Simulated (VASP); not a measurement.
Wanted: the native input for a VASP 6.6.1 run.

```
Task                   : relaxation of cell and atoms
Functional             : PBE
Potentials or basis    : VASP PAW PBE potentials, release 64 (Eu)
Cutoff                 : 600 eV
k mesh                 : 14 × 14 × 14
Occupations            : fermi-dirac, width 0.05 eV
Spin                   : collinear spin, ferromagnetic start
Starting moments       : [7.0] μB
Dipole correction      : no
Further INCAR settings : ALGO = Normal; EDIFF = 1e-06; IBRION = 2; EDIFFG = -0.005; NSW = 100; ISIF = 3
```

The structure of Eu lies in POSCAR:

```
Eu
1.0
   -2.0281634582      2.0281634582      2.0281634582
    2.0281634582     -2.0281634582      2.0281634582
    2.0281634582      2.0281634582     -2.0281634582
Eu
1
Direct
    0.0000000000      0.0000000000      0.0000000000
```

One way to write it, as run:

INCAR

```
PREC = Accurate
ENCUT = 600
EDIFF = 1E-6
ISMEAR = -1
SIGMA = 0.05
LREAL = F
LASPH = T
NELM = 150
ALGO = Normal
ISIF = 3
LWAVE = F
LCHARG = F
ISPIN = 2
MAGMOM = 7
LORBIT = 11
LMAXMIX = 6
GGA = PE
IBRION = 2
NSW = 100
EDIFFG = -0.005
```

KPOINTS

```
Automatic mesh
0
Gamma
  14 14 14
```

Potentials or basis: VASP PAW PBE potentials, release 64 (Eu).

Launch:

```bash
$ cat potpaw_PBE.64/Eu/POTCAR > POTCAR
$ mpirun -np 1 vasp_std > vasp.out
```

Results of the run:

```json
{
 "Relaxed volume": "41.19 Å³/atom",
 "Relaxed cell": "a = 3.768 Å, b = 3.768 Å, c = 3.768 Å, α = 109.47°, β = 109.47°, γ = 109.47°",
 "Space group after relaxing (to 0.1 Å)": "Im-3m (No. 229)",
 "Energy gained by relaxing": "100.8 meV/atom",
 "Ionic steps": "9",
 "Pressure after relaxing": "0.0 GPa",
 "Net moment": "7.24 μB per cell",
 "Site moments": "Eu +6.66 μB",
 "Valence electrons inside the program's atomic spheres": "Eu 14.73"
}
```

Caveat: the volume moved by over 15 % at a fixed basis, so the end points are rough; semilocal functionals describe open f shells poorly, which spoils levels, moments and volumes.

It took 22 min on 1 thread of Intel(R) Xeon(R) Platinum 8124M CPU @ 3.00GHz (Skylake/Cascade Lake) (shared host), peak memory 0.29 GiB.
